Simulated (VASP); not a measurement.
# B16N15 (a cell with a defect) in VASP: a series of runs

The runs below take B16N15 (a cell with a defect) through single point, with PBE, LDA.

Everything below comes from runs of VASP 6.6.1. Logs are shortened: lines on timing, memory, paths and dates and some standing lists are left out, and cuts for length are marked.

**1. The cell of the first run**

The cell holds a defect, 31 atoms: a = 6.277 Å, b = 6.277 Å, c = 6.277 Å, α = 109.47°, β = 109.47°, γ = 109.47°.

**2. Single point, PBE, collinear spin**

The input, INCAR:

```
SYSTEM = B16N15
PREC = Accurate
ENCUT = 520
EDIFF = 1E-6
ISMEAR = -1
SIGMA = 0.01
LREAL = Auto
LASPH = .True.
NELM = 200
ALGO = Normal
ISIF = 2
LWAVE = .False.
LCHARG = .True.
ISPIN = 2
MAGMOM = 0 0 0 0 0 0.07 0 0 0.07 0.07 0 0 0 0 0.07 0 0.01 0.01 0.01 0 0 0.01 0 0.01 0.01 0.01 0.01 0 0.01 0 0.01
LORBIT = 11
NUPDOWN = 1.0
GGA = PE
LELF = .True.
LVHAR = .True.
NBANDS = 86
GGA_COMPAT = .False.
```

The input, KPOINTS:

```
Automatic mesh
0
Gamma
  1 1 1
  0.25 0.25 0.25
```

The input, POSCAR:

```
B16N15
1.0
   -3.6241103800      3.6241103800     -3.6241103800
    3.6241103800      3.6241103800      3.6241103800
    3.6241103800     -3.6241103800     -3.6241103800
B N
16 15
Direct
    0.0032197572      0.0034975442      0.0033661183
   -0.0029113957      0.2514842432      0.7492399382
    0.0031499695      0.4996409361      0.4995084257
   -0.0028208805      0.7477102996      0.2454726317
    0.2512182706      0.0017543435      0.7535543136
    0.2411524929      0.2342975758      0.4995312917
    0.2512078922      0.4978838190      0.2497801096
    0.2529607224      0.7537511993      0.0033688981
    0.4837405370     -0.0083427300      0.4995113094
    0.5165554476      0.2670723688      0.2568084270
    0.4993571140      0.4996368778     -0.0043398395
    0.5009446198      0.7476251709      0.7492532107
    0.7473632358      0.0017530184      0.2497786317
    0.7490955866      0.2498965209     -0.0043501873
    0.7592374038      0.5097788195      0.7422015319
    0.7491140229      0.7536787597      0.4995173186
   -0.0038126727     -0.0030889338      0.2482711469
    0.0001464702      0.2506860717     -0.0004975074
    0.0041395241      0.5034403121      0.7497015155
    0.0001777048      0.7507010463      0.4995149922
    0.2561393028      0.0066736436      0.0112006490
    0.2474207901      0.2481529897      0.7507575772
    0.2558715585      0.4947222359      0.4995178589
    0.2463617040      0.7467004457      0.2482638885
    0.4976049263     -0.0020485982      0.7507575409
    0.5027090956      0.5044670213      0.2493245879
    0.5001521864      0.7506890501     -0.0004875724
    0.7441882227      0.0063993341      0.4995119882
    0.7539435137      0.2532443792      0.2493153300
    0.7444481957      0.4949873772     -0.0121713531
    0.7529014087      0.7546717375      0.7497059754
```

Potentials or basis: VASP PAW PBE potentials, release 64 (B, N).

Launch:

```console
> cat potpaw_PBE.64/B/POTCAR potpaw_PBE.64/N/POTCAR > POTCAR
> mpirun -np 1 vasp_std > vasp.out
```

OUTCAR:

```text
SYSTEM = B16N15
   PREC = Accurate
   ENCUT = 520
   EDIFF = 1E-6
   ISMEAR = -1
   LREAL = Auto
   LASPH = .True.
   NELM = 200
   ISIF = 2
   ISPIN = 2
   LORBIT = 11
   NUPDOWN = 1.0
   GGA = PE

 ion  position               nearest neighbor table
   1  0.003  0.003  0.003-  21 1.57  18 1.57  17 1.57  31 1.58
   2  0.997  0.251  0.749-  28 1.57  18 1.57  19 1.57  22 1.58
   3  0.003  0.500  0.500-  19 1.56  29 1.56  20 1.58  23 1.60
   4  0.997  0.748  0.245-  24 1.56  17 1.56  20 1.58  30 1.60
   5  0.251  0.002  0.754-  25 1.56  22 1.56  20 1.58  21 1.60
   6  0.241  0.234  0.500-  22 1.54  17 1.54  23 1.61
   7  0.251  0.498  0.250-  23 1.57  18 1.57  26 1.57  24 1.58
   8  0.253  0.754  0.003-  21 1.57  27 1.57  24 1.57  19 1.58
   9  0.484  0.992  0.500-  25 1.54  24 1.54  28 1.61
  10  0.517  0.267  0.257-  29 1.54  26 1.54  21 1.61
  11  0.499  0.500  0.996-  30 1.57  22 1.57  27 1.57  26 1.58
  12  0.501  0.748  0.749-  23 1.57  27 1.57  31 1.57  25 1.58
  13  0.747  0.002  0.250-  28 1.57  29 1.57  27 1.57  17 1.58
  14  0.749  0.250  0.996-  30 1.57  18 1.57  25 1.57  29 1.58
  15  0.759  0.510  0.742-  31 1.54  19 1.54  30 1.61
  16  0.749  0.754  0.500-  31 1.56  26 1.56  20 1.58  28 1.60
  17  0.996  0.997  0.248-   6 1.54   4 1.56   1 1.57  13 1.58
  18  0.000  0.251  1.000-   1 1.57  14 1.57   2 1.57   7 1.57
  19  0.004  0.503  0.750-  15 1.54   3 1.56   2 1.57   8 1.58
  20  0.000  0.751  0.500-   5 1.58   4 1.58   3 1.58  16 1.58
  21  0.256  0.007  0.011-   1 1.57   8 1.57   5 1.60  10 1.61
[... 8 lines left out ...]
  30  0.744  0.495  0.988-  14 1.57  11 1.57   4 1.60  15 1.61
  31  0.753  0.755  0.750-  15 1.54  16 1.56  12 1.57   1 1.58

  LATTYP: Found a body centered cubic cell.
 ALAT       =     7.2482207600

  Lattice vectors:

 A1 = (  -3.6241103800,   3.6241103800,  -3.6241103800)
 A2 = (   3.6241103800,   3.6241103800,   3.6241103800)
 A3 = (   3.6241103800,  -3.6241103800,  -3.6241103800)

Analysis of symmetry for initial positions (statically):
=====================================================================
 Subroutine PRICEL returns:
 Original cell was already a primitive cell.

 Routine SETGRP: Setting up the symmetry group for a
 body centered cubic supercell.

 Subroutine GETGRP returns: Found  1 space group operations
 (whereof  1 operations were pure point group operations)
 out of a pool of 48 trial point group operations.

The static configuration has the point symmetry C_1 .

Analysis of symmetry for dynamics (positions and initial velocities):
=====================================================================
 Subroutine PRICEL returns:
 Original cell was already a primitive cell.

 Routine SETGRP: Setting up the symmetry group for a
 body centered cubic supercell.

 Subroutine GETGRP returns: Found  1 space group operations
 (whereof  1 operations were pure point group operations)
 out of a pool of 48 trial point group operations.

The dynamic configuration has the point symmetry C_1 .

Analysis of structural, dynamic, and magnetic symmetry:
=====================================================================
 Subroutine PRICEL returns:
 Original cell was already a primitive cell.

 Routine SETGRP: Setting up the symmetry group for a
 body centered cubic supercell.

 Subroutine GETGRP returns: Found  1 space group operations
 (whereof  1 operations were pure point group operations)
 out of a pool of 48 trial point group operations.

The overall configuration has the point symmetry C_1 .

 Subroutine INISYM returns: Found  1 space group operations
 (whereof  1 operations are pure point group operations),
 and found     1 'primitive' translations

----------------------------------------------------------------------------------------

                                     Primitive cell

  volume of cell :     190.3988

  direct lattice vectors                    reciprocal lattice vectors
    -3.624110380  3.624110380 -3.624110380     0.000000000  0.137964893 -0.137964893
     3.624110380  3.624110380  3.624110380     0.137964893  0.137964893  0.000000000
     3.624110380 -3.624110380 -3.624110380     0.137964893  0.000000000 -0.137964893

  length of vectors
[... 101 lines left out ...]
   dimension x,y,z NGX =    48 NGY =   48 NGZ =   48
   dimension x,y,z NGXF=    96 NGYF=   96 NGZF=   96
   ions per type =              16  15
   NGX,Y,Z   is equivalent  to a cutoff of  12.71, 12.71, 12.71 a.u.
   NGXF,Y,Z  is equivalent  to a cutoff of  25.42, 25.42, 25.42 a.u.
 SYSTEM =  B16N15
   PREC   = accura    normal or accurate (medium, high low for compatibility)
   ISTART =      0    job   : 0-new  1-cont  2-samecut
   ICHARG =      2    charge: 1-file 2-atom 10-const
   ISPIN  =      2    spin polarized calculation?
   LNONCOLLINEAR =      F non collinear calculations
   LSORBIT =      F    spin-orbit coupling
   LASPH  =      T    aspherical Exc in radial PAW
   ENCUT  =  520.0 eV  38.22 Ry    6.18 a.u.  11.67 11.67 11.67*2*pi/ulx,y,z
   NELM   =    200;   NELMIN=  2; NELMDL= -5     # of ELM steps
   EDIFF  = 0.1E-05   stopping-criterion for ELM
   LREAL  =      T    real-space projection
   EDIFFG = 0.1E-04   stopping-criterion for IOM
   NSW    =      0    number of steps for IOM
   IBRION =     -1    ionic relax: 0-MD 1-quasi-New 2-CG
   NFREE  =      0    steps in history (QN), initial steepest desc. (CG)
   ISIF   =      2    stress and relaxation
   ISYM   =      2    0-nonsym 1-usesym 2-fastsym
   POTIM  = 0.5000    time-step for ionic-motion
   TEBEG  =    0.0;   TEEND  =   0.0 temperature during run
   PSTRESS=    0.0 pullay stress
   NELECT =     123.0000    total number of electrons
   NUPDOWN=       1.0000    fix difference up-down
   EMIN   =  10.00;   EMAX   =-10.00  energy-range for DOS
   EFERMI =   0.00;   METHOD = LEGACY
   ISMEAR =    -1;   SIGMA  =   0.01  broadening in eV -4-tet -1-fermi 0-gaus
   EFERMI_NEDOS =   21; number of points for ismear=-14 and -15
   IALGO  =     38    algorithm
   IMIX   =      4    mixing-type and parameters
     AMIX     =   0.40;   BMIX     =  1.00
     AMIX_MAG =   1.60;   BMIX_MAG =  1.00
  volume/ion in A,a.u.               =       6.14        41.45
  Fermi-wavevector in a.u.,A,eV,Ry     =   1.415213  2.674365 27.250124  2.002828
  Thomas-Fermi vector in A             =   2.536675
   LORBIT       =     11    0 simple, 1 ext, 2 COOP (PROOUT), +10 PAW based schemes
   GGA     = PE    functional components
   LHFCALC =     F    Hartree Fock is set to
   AEXX    =    0.0000 exact exchange contribution
   IVDW    =     0    specifies the selected vdW correction
   LEPSILON=     F    determine dielectric tensor
   LRPA    =     F    only Hartree local field effects (RPA)
 spin polarized calculation
  energy-cutoff  :      520.00
  volume of cell :      190.40
 maximum number of plane-waves:      5072
 NGX is ok and might be reduce to    48

 number of electron     123.0000004 magnetization       1.0000017

 Free energy of the ion-electron system (eV)
  ---------------------------------------------------
  ext. energy  EPLUGINS =         0.00000000
  ---------------------------------------------------
  free energy    TOTEN  =      -262.58782832 eV

  energy without entropy =     -262.58782832  energy(sigma->0) =     -262.58782832

 E-fermi :   6.9674     XC(G=0): -12.6194

 val. band max:       10.6107161596   @ k =   0.2500   0.2500   0.2500
 cond. band min:      11.5034398549   @ k =   0.2500   0.2500   0.2500
 fundamental gap:      0.8927236953
 Fermi energy:        10.8861300204

 spin component 1

 k-point     1 :       0.2500    0.2500    0.2500
  band No.  band energies     occupation
      1     -11.7693      1.00000
      2     -11.7690      1.00000
      3     -11.7403      1.00000
      4     -11.2144      1.00000
      5      -8.7336      1.00000
      6      -8.7053      1.00000
[... 65 lines left out ...]
     72      14.8611      0.00000
     73      14.9744      0.00000
 Fermi energy:         6.9674049224

 spin component 2

 k-point     1 :       0.2500    0.2500    0.2500
  band No.  band energies     occupation
      1     -11.7495      1.00000
      2     -11.7492      1.00000
      3     -11.7161      1.00000
      4     -11.1746      1.00000
      5      -8.7115      1.00000
      6      -8.6809      1.00000
[... 65 lines left out ...]
     72      14.9809      0.00000
     73      15.0582      0.00000
 [bands above 73 left out]

------------------------ aborting loop because EDIFF is reached ----------------------------------------

  FORCE on cell =-STRESS in cart. coord.  units (eV):
  Direction    XX          YY          ZZ          XY          YZ          ZX
  --------------------------------------------------------------------------------------
  -------------------------------------------------------------------------------------
  Total       -6.3479699      7.1489734     -6.3479869     -0.0007441      0.0006805     -0.0070504
  in kB      -53.4172095     60.1575340    -53.4173526     -0.0062617      0.0057261     -0.0593284
  external PRESSURE =     -15.5590094 kB  Pullay stress =       0.0000000 kB

 VOLUME and BASIS-vectors are now :
 -----------------------------------------------------------------------------
  energy-cutoff  :      520.00
  volume of cell :      190.40
      direct lattice vectors                 reciprocal lattice vectors
    -3.624110380  3.624110380 -3.624110380     0.000000000  0.137964893 -0.137964893
     3.624110380  3.624110380  3.624110380     0.137964893  0.137964893  0.000000000
     3.624110380 -3.624110380 -3.624110380     0.137964893  0.000000000 -0.137964893

 POSITION                                       TOTAL-FORCE (eV/Angst)
 -----------------------------------------------------------------------------------
      0.01321      0.01215     -0.01119        -0.000833     -0.001502      0.000730
      0.01318      1.80964     -5.41748         0.000082      0.001774     -0.002584
      3.60961      0.01190     -0.01094        -0.000760      0.005150     -0.002072
     -0.01448      5.43405     -1.79372        -0.002076     -0.006427      0.002134
      1.82688     -1.81416     -3.63505         0.001822     -0.006827     -0.002682
      1.78551     -0.08727     -1.83520        -0.007328      0.020308     -0.003855
[... 23 lines left out ...]
      2.67593      0.91185     -4.48407        -0.001810      0.007259      0.001899
      2.72343      2.74659     -2.71060         0.005284      0.002535      0.003639
 -----------------------------------------------------------------------------------
    total drift:                                0.002410     -0.004851     -0.005142

  FREE ENERGIE OF THE ION-ELECTRON SYSTEM (eV)
  ---------------------------------------------------
  free  energy   TOTEN  =      -262.5878283235 eV

  energy  without entropy=     -262.5878283235  energy(sigma->0) =     -262.58782832

 total charge

# of ion       s       p       d       tot
------------------------------------------
    1        0.672   1.353   0.000   2.024
    2        0.672   1.353   0.000   2.024
    3        0.670   1.337   0.000   2.007
    4        0.670   1.337   0.000   2.007
    5        0.670   1.337   0.000   2.007
    6        0.662   1.250   0.000   1.912
[... 23 lines left out ...]
   30        1.208   2.731   0.000   3.940
   31        1.212   2.767   0.000   3.978
--------------------------------------------------
tot         28.855  62.496   0.000  91.350

 magnetization (x)

# of ion       s       p       d       tot
------------------------------------------
    1        0.001   0.005   0.000   0.006
    2        0.001   0.005   0.000   0.006
    3        0.002   0.003   0.000   0.004
    4        0.002   0.003   0.000   0.004
    5        0.002   0.003   0.000   0.004
    6        0.022   0.094   0.000   0.116
[... 23 lines left out ...]
   30       -0.000  -0.001   0.000  -0.001
   31        0.001   0.008   0.000   0.009
--------------------------------------------------
tot          0.112   0.508   0.000   0.620
```

Run time: 2.5 min. Hardware: 1 thread of Intel Xeon 8481C, shared host; peak memory 0.39 GiB.

What came out:

```yaml
Free_energy: -262.5878 eV
Pressure: -1.6 GPa
Largest_force: 0.026 eV/Å
Net_moment: 1.00 μB per cell
Site_moments: B +0.01, +0.00, +0.12 (each value once); N +0.01, +0.00, -0.00 (each value once) μB
Valence_electrons_inside_the_program's_atomic_spheres: B 2.02, 2.01, 1.91 (each value once); N 3.98, 3.97, 3.94 (each value once)
```

Forces in eV/Å, atoms in the order of the input:
```
B   -0.001 -0.002  0.001
B    0.000  0.002 -0.003
B   -0.001  0.005 -0.002
B   -0.002 -0.006  0.002
B    0.002 -0.007 -0.003
B   -0.007  0.020 -0.004
B   -0.001  0.003  0.001
B   -0.001 -0.001  0.002
B    0.006  0.021  0.006
B    0.009 -0.024 -0.005
B    0.001 -0.001 -0.002
B    0.001  0.003  0.000
B   -0.002  0.002 -0.001
B    0.001 -0.002 -0.002
B   -0.007 -0.024  0.006
B    0.002  0.005  0.002
N   -0.001 -0.003  0.004
N    0.001  0.001 -0.001
N   -0.003  0.001 -0.005
N    0.001 -0.002  0.002
N    0.001  0.007 -0.001
N    0.004 -0.003 -0.003
N   -0.004 -0.007 -0.003
N   -0.004 -0.001  0.001
N    0.001 -0.001 -0.004
N    0.003  0.004  0.007
N    0.000  0.001 -0.001
N    0.003 -0.007  0.004
N   -0.006  0.003 -0.004
N   -0.002  0.007  0.002
N    0.005  0.003  0.004
```

Caveat: the k points lie up to 1.23 Å⁻¹ apart, too coarse for converged energies, forces and pressures; the total moment is fixed, so each spin has its own Fermi level and the state may be an excited one.

**3. Single point, PBE, collinear spin**

The input, INCAR:

```
PREC = Accurate ; ENCUT = 520
EDIFF = 1E-6 ; ISMEAR = -1
SIGMA = 0.01 ; LREAL = Auto
LASPH = T ; NELM = 200
ALGO = Normal ; ISIF = 2
LWAVE = F ; LCHARG = T
ISPIN = 2 ; MAGMOM = 0.07 0 0 0.07 0 0.07 0 0 0 0 0 0 0.07 0 0 0 0.01 0.01 0.01 0.01 0.01 0 0.01 0 0.01 0 0.01 0.01 0 0.01 0
LORBIT = 11 ; NUPDOWN = 1.0
GGA = PE ; LELF = T
LVHAR = T ; NBANDS = 86
GGA_COMPAT = F
```

KPOINTS is that of step 2.

The input, POSCAR:

```
B16N15
1.0
   -3.6241103800      3.6241103800     -3.6241103800
    3.6241103800      3.6241103800      3.6241103800
    3.6241103800     -3.6241103800     -3.6241103800
B N
16 15
Direct
    0.0165700143      0.0167871138      0.0071798202
   -0.0006678819      0.2492814968      0.7458516996
    0.0009082448      0.4972830694      0.4994588832
   -0.0162440971      0.7412629384      0.2497060981
    0.2490724788     -0.0004392042      0.7458758992
    0.2590989988      0.2593126356      0.4922443540
    0.2490487895      0.5032998576      0.2497179854
    0.2472980961      0.7513791216     -0.0000316807
    0.4970150388      0.0011269305      0.4994508443
    0.5030839068      0.2492932896      0.2497122476
    0.4971454246      0.4973696747     -0.0043188129
    0.5031876376      0.7531412474      0.7535674230
    0.7409278793     -0.0160371909      0.2497200521
    0.7511767276      0.2475416416     -0.0000236831
    0.7529170504      0.5034256661      0.7535502612
    0.7511782669      0.7514180345      0.5037393127
    0.5040947065      0.2530749823      0.4999026288
    0.0026487184      0.2541215638     -0.0004720291
    0.0001080177      0.5003383082      0.7497111958
   -0.0024263037      0.7476103546      0.5009474348
    0.2539021927      0.0028842385     -0.0004803772
    0.2443981138      0.2446354600      0.7380190058
    0.2528374688      0.5043038786      0.4998936084
    0.2441560043      0.7560360962      0.2497142174
    0.5001119454      0.0003380819      0.7497144729
    0.5001045285      0.5003389113      0.2497083608
    0.4961242216      0.7465538595     -0.0015273756
    0.7473657665     -0.0022112452      0.5009509176
    0.7558058205      0.2443633362      0.2497133016
    0.7463411883      0.4963882379     -0.0015122811
    0.7560863145      0.7563170267      0.7613997909
```

Potentials or basis: VASP PAW PBE potentials, release 64 (B, N).

Launch:

```console
> cat potpaw_PBE.64/B/POTCAR potpaw_PBE.64/N/POTCAR > POTCAR
> mpirun -np 1 vasp_std > vasp.out
```

Run time: 2.3 min. Hardware: 1 thread of Intel Xeon 8481C, shared host; peak memory 0.39 GiB.

The run converged. Its results:

| Property | Result |
| --- | --- |
| Free energy | -262.5878 eV |
| Pressure | -1.6 GPa |
| Largest force | 0.030 eV/Å |
| Net moment | 1.00 μB per cell |
| Site moments | B +0.12, +0.01, +0.00 (each value once); N +0.01, -0.00, +0.00 (each value once) μB |
| Valence electrons inside the program's atomic spheres | B 1.91, 2.02, 2.01 (each value once); N 3.98, 3.97, 3.94 (each value once) |

Forces in eV/Å, atoms in the order of the input:
```
B    0.004 -0.023 -0.003
B    0.004 -0.004 -0.001
B   -0.001  0.001  0.001
B    0.008  0.022  0.005
B    0.001 -0.003  0.001
B   -0.003 -0.023  0.004
B    0.002  0.008  0.003
B   -0.002  0.004  0.000
B   -0.002  0.005 -0.005
B   -0.003  0.006 -0.003
B   -0.002 -0.008  0.005
B   -0.001 -0.003  0.002
B   -0.009  0.028 -0.008
B    0.001  0.000  0.002
B    0.000 -0.006 -0.001
B    0.003 -0.011 -0.005
N   -0.002  0.002 -0.003
N    0.001  0.005  0.004
N    0.000  0.001  0.001
N    0.002 -0.002 -0.004
N   -0.004  0.002 -0.003
N   -0.005  0.008  0.000
N    0.005  0.003  0.002
N    0.003 -0.009  0.005
N    0.001  0.001  0.001
N    0.000  0.001 -0.001
N   -0.002 -0.003  0.005
N    0.008 -0.003  0.000
N   -0.001 -0.006 -0.001
N   -0.007 -0.002  0.003
N    0.003  0.011 -0.003
```

Stress tensor (GPa, compression positive):
```
-5.34 -0.01  0.02
-0.01  6.02 -0.01
 0.02 -0.01 -5.34
```

Caveat: the k points lie up to 1.23 Å⁻¹ apart, too coarse for converged energies, forces and pressures; the total moment is fixed, so each spin has its own Fermi level and the state may be an excited one.

(Part 1 of 2 ends here.)
